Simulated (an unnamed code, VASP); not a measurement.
# KBr in VASP and in the unnamed code

The input INCAR:

```
SYSTEM = KBr
ALGO = Normal ; EDIFF = 1E-7
ENCUT = 520 ; GGA = PS
ISIF = 2 ; ISMEAR = -1
LASPH = .True. ; LCHARG = .False.
LREAL = .False. ; LWAVE = .False.
NBANDS = 15 ; NELM = 80
PREC = Accurate ; SIGMA = 0.05
```

File KPOINTS:

```
k-points
0
Gamma
  7 7 7
  0 0 0
```

Contents of POSCAR:

```
KBr
1.0
    0.0000000000      3.3000000000      3.3000000000
    3.3000000000      0.0000000000      3.3000000000
    3.3000000000      3.3000000000      0.0000000000
Br K
1 1
Direct
    0.4981360000      0.5049930000      0.5047960000
   -0.0032670000      0.0131940000     -0.0053410000
```

input.yaml

```yaml
crystal:
  lattice:
    - [0.0, 3.3, 3.3]
    - [3.3, 0.0, 3.3]
    - [3.3, 3.3, 0.0]
  atoms:
    - { symbol: Br, position: [0.498136, 0.504993, 0.504796] }
    - { symbol: K, position: [-0.003267, 0.013194, -0.005341] }
hamiltonian:
  xc: pbesol
  pseudopotentials: { kind: paw }
kpoints:
  mp_grid: { grid: [7, 7, 7] }
scf:
  occupations: { method: fermi_dirac, width: 0.05 }
output:
  forces: true
  stress: true
  eigenvalues: true
  write_density: true
  write_potential: true
  elf: true
  volumetric_format: npy
```

Change from the starting cell: atoms moved at random, drawn with an rms of 0.05 Å.

Alike in both runs: task single point; functional PBEsol; k mesh 7 × 7 × 7; occupations fermi-dirac, width 0.05 eV; no spin polarisation.

|  | VASP | unnamed code |
| --- | --- | --- |
| version | VASP 6.6.1 | unnamed code |
| potentials or method | VASP PAW PBE potentials, release 64 (Br, K_sv) | unnamed-code PAW |
| plane-wave cutoff (eV) | 520 | 420 |
| valence electrons in the cell | 16 | 16 |

```tsv
	VASP	unnamed code	unnamed code less VASP
gap on the k mesh at the Fermi level (eV)	4.28	4.28	+0.003
least direct gap on the mesh (eV)	4.28	4.28	+0.003
pressure (GPa)	-0.3	-0.3	-0.05
rms of the force components (eV/Å)	0.028	0.028	-0.0006
```

VASP's potentials were made for PBE, not for PBEsol. Atom by atom the forces differ by 0.001 eV/Å (rms over components). The functional is the same, so the differences come from potentials, cutoffs and numerics.

Noted on the unnamed code's run: odd divisions of the mesh miss points on the zone boundary, where band edges often lie, so the gap on the mesh can be too wide.

Time and hardware:

|  | VASP | unnamed code |
| --- | --- | --- |
| wall time | not given | 10 s |
| run on | 1 core | 1 thread |
| processor | AMD EPYC 9R45 (Zen 5) | Intel Xeon at 2.3 GHz |
| launch command | `mpirun -np 1 vasp_std > vasp.out` | `dft run input.yaml --threads 1 --pin off --max-ram 3584MiB --backend cpu --events-out ev --progress --plain --runs-dir out` |

Each time is that of a single run on a host shared with other jobs, which can slow it. A run may also have computed things that aren't shown. The unnamed code was a development build.
